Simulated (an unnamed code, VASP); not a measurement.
## One calculation of FeB3, two programs

```
CELL_PARAMETERS angstrom
-1.50466 1.50466 3.36106
1.50466 -1.50466 3.36106
1.50466 1.50466 -3.36106
ATOMIC_POSITIONS crystal
Fe 0.00000 0.00000 0.00000
B 0.50000 0.50000 0.00000
B 0.25000 0.75000 0.50000
B 0.75000 0.25000 0.50000
```

Alike in both runs: task relaxation of cell and atoms; functional PBE; k mesh 8 × 8 × 8; occupations gaussian, width 0.1 eV; no spin polarisation.

|  | VASP | unnamed code |
| --- | --- | --- |
| version | VASP 6.6.1 | unnamed code |
| potentials or method | VASP PAW PBE potentials, release 64 (Fe, B) | scalar-relativistic, plane waves, PAW |
| plane-wave cutoff (eV) | 600 | 420 |
| valence electrons in the cell | 17 | 25 |

The unnamed code gave:

| Property | Result |
| --- | --- |
| gap on the k mesh at the Fermi level, each at its own relaxed structure (eV) | none |
| relaxed volume (Å³/atom) | 6.76 |
| relaxed length of the cell vector where the two differ most in proportion (Å) | 3.780 |

**Question.** Which values does VASP return?

**Answer.** gap on the k mesh at the Fermi level, each at its own relaxed structure (eV): none; relaxed volume (Å³/atom): 6.75; relaxed length of the cell vector where the two differ most in proportion (Å): 3.778.

A gap of «none» marks a metal or a gap that the smearing closes. VASP's potentials hold 17 valence electrons a cell and the unnamed code's 25, so a difference there can come from the potentials and not from the codes.

Cost of the runs:

- unnamed code: 13 s of wall time on 1 thread of an Arm Neoverse V1, started by `dft run input.yaml --threads 1 --pin off --max-ram 2560MiB --backend cpu --events-out ev --progress --plain --runs-dir out`.

Each time is that of a single run on a shared host, so it is rough. The unnamed code's time covers its whole relaxation, of 5 steps. The unnamed code was a development build.
